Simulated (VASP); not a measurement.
Wanted: the native input for a VASP 6.6.1 run.

| Item | Value |
| --- | --- |
| Task | single point |
| Functional | LDA |
| Potentials or basis | VASP PAW LDA potentials, release 64 (B, N) |
| Cutoff | 600 eV |
| k mesh | 12 × 12 × 12 |
| Occupations | gaussian, width 0.05 eV |
| Spin | no spin polarisation |
| Dipole correction | no |
| Further INCAR settings | ALGO = Normal; EDIFF = 1e-06; NBANDS = 11 |

The structure of BN lies in POSCAR:

```
BN
1.0
   -0.0894998886      1.9152976156      1.7899977716
    1.7899977716     -0.0894998886      1.7899977716
    1.7004978830      1.8257977270      0.0000000000
B N
1 1
Direct
    0.0000000000      0.0000000000      0.0000000000
    0.7500000000      0.7500000000      0.7500000000
```

This cell differs from its parent crystal: engineering shear strain xz -0.1000, normal strain along z +0.0700.

The input as run:

INCAR

```
PREC = Accurate
ENCUT = 600
EDIFF = 1E-6
ISMEAR = 0
SIGMA = 0.05
LREAL = False
LASPH = True
NELM = 120
ALGO = Normal
ISIF = 2
LWAVE = False
LCHARG = True
LELF = True
LVHAR = True
NBANDS = 11
GGA_COMPAT = False
```

KPOINTS

```
regular mesh
0
Gamma
  12 12 12
```

Potentials or basis: VASP PAW LDA potentials, release 64 (B, N).

Command:

```console
$ cat potpaw_LDA.64/B/POTCAR potpaw_LDA.64/N/POTCAR > POTCAR
$ mpirun -np 1 vasp_std > vasp.out
```

Results of the run:

```yaml
Pressure: -19.4 GPa
Largest_force: 0.012 eV/Å
Band_gap_on_the_k_mesh: 3.22 eV (least direct gap 6.89 eV)
```

Caveat: the cell differs from its parent crystal (engineering shear strain xz -0.1000, normal strain along z +0.0700); the stress differs along the axes, from -47 to -4 GPa.

It took 30 s on 1 thread of Intel(R) Xeon(R) Platinum 8375C CPU @ 2.90GHz (Ice Lake), with other jobs on the host, peak memory 0.18 GiB.
